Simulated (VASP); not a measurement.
Here is a VASP 6.6.1 calculation.

Contents of INCAR:

```
ALGO = Normal ; EDIFF = 1E-6
ENCUT = 1000 ; GGA = PS
GGA_COMPAT = False ; ISIF = 2
ISMEAR = 0 ; LASPH = True
LCHARG = False ; LREAL = Auto
LWAVE = False ; NBANDS = 56
NELM = 120 ; NELMDL = -8
PREC = Accurate ; SIGMA = 0.05
```

The input KPOINTS:

```
k-points
0
Gamma
  2 2 1
```

POSCAR

```
H2C18O
1.0
    7.3980000000      0.0000000000      0.0000000000
   -3.6990000000      6.4068560000      0.0000000000
    0.0000000000      0.0000000000     12.0000000000
C O H
18 1 2
Direct
   -0.0022017460     -0.0047279040      0.0632383333
    0.2184617982      0.1057048886      0.0632705000
   -0.0042554337      0.3285391462      0.0630895833
    0.2205874175      0.4409020587      0.0631850000
   -0.0023990602      0.6639201818      0.0631826667
    0.2185910927      0.7743746699      0.0632821667
    0.3288692180     -0.0049276900      0.0633648333
    0.5538551541      0.1076754339      0.0634490000
    0.3309351089      0.3306117696      0.0632387500
    0.5519513568      0.4411127704      0.0632312500
    0.3310417057      0.6618887642      0.0632645000
    0.5517310766      0.7721350378      0.0633399167
    0.6643070128     -0.0028204161      0.0634650000
    0.8855102382      0.1078455642      0.0632178333
    0.6645005842      0.3287994923      0.0632220000
    0.8852058711      0.4390654324      0.0630739167
    0.6623787134      0.6617731068      0.0632531667
    0.8872904916      0.7742619781      0.0632271667
    0.7497747096      0.1350314413      0.3384274167
    0.6955565987      0.0917741869      0.2632773333
    0.6370470677      0.1383274417      0.3780325833
```

Potentials or basis: VASP PAW PBE potentials, release 64 (C_h, O_h, H_h).

Run with:

```bash
$ cat potpaw_PBE.64/C_h/POTCAR potpaw_PBE.64/O_h/POTCAR potpaw_PBE.64/H_h/POTCAR > POTCAR
$ mpirun -np 1 vasp_std > vasp.out
```

Task: What does it give for the band gap on the k mesh?

Result: 0.21 eV.

Task: Predict the largest force.

Result: 0.033 eV/Å.

Forces in eV/Å, atoms in the order of the input:
```
C   -0.003  0.003  0.000
C   -0.002  0.005  0.000
C    0.004  0.000  0.001
C   -0.004 -0.004  0.001
C   -0.002 -0.005  0.001
C    0.005 -0.001 -0.001
C    0.004  0.000 -0.001
C   -0.003 -0.004 -0.001
C   -0.002 -0.005  0.001
C    0.004  0.000  0.000
C   -0.003  0.005 -0.001
C   -0.002  0.005  0.000
C   -0.001 -0.003 -0.001
C    0.005  0.001 -0.001
C   -0.003  0.005  0.000
C   -0.001  0.003  0.001
C    0.005  0.000 -0.001
C   -0.003 -0.004  0.000
O    0.022  0.005  0.010
H    0.001 -0.008 -0.031
H   -0.023  0.004  0.024
```

Caveat: the k points lie up to 0.49 Å⁻¹ apart; there is no dipole correction, which matters where the two faces differ; the PAW data sets were made with another functional, which shifts forces and pressure a little.

Timing: the PBEsol single point behind this (21 atoms in its input) took 14 min (wall time) on one MPI rank of Intel Xeon Platinum 8488C (Sapphire Rapids). The host was shared, so the time is rough.
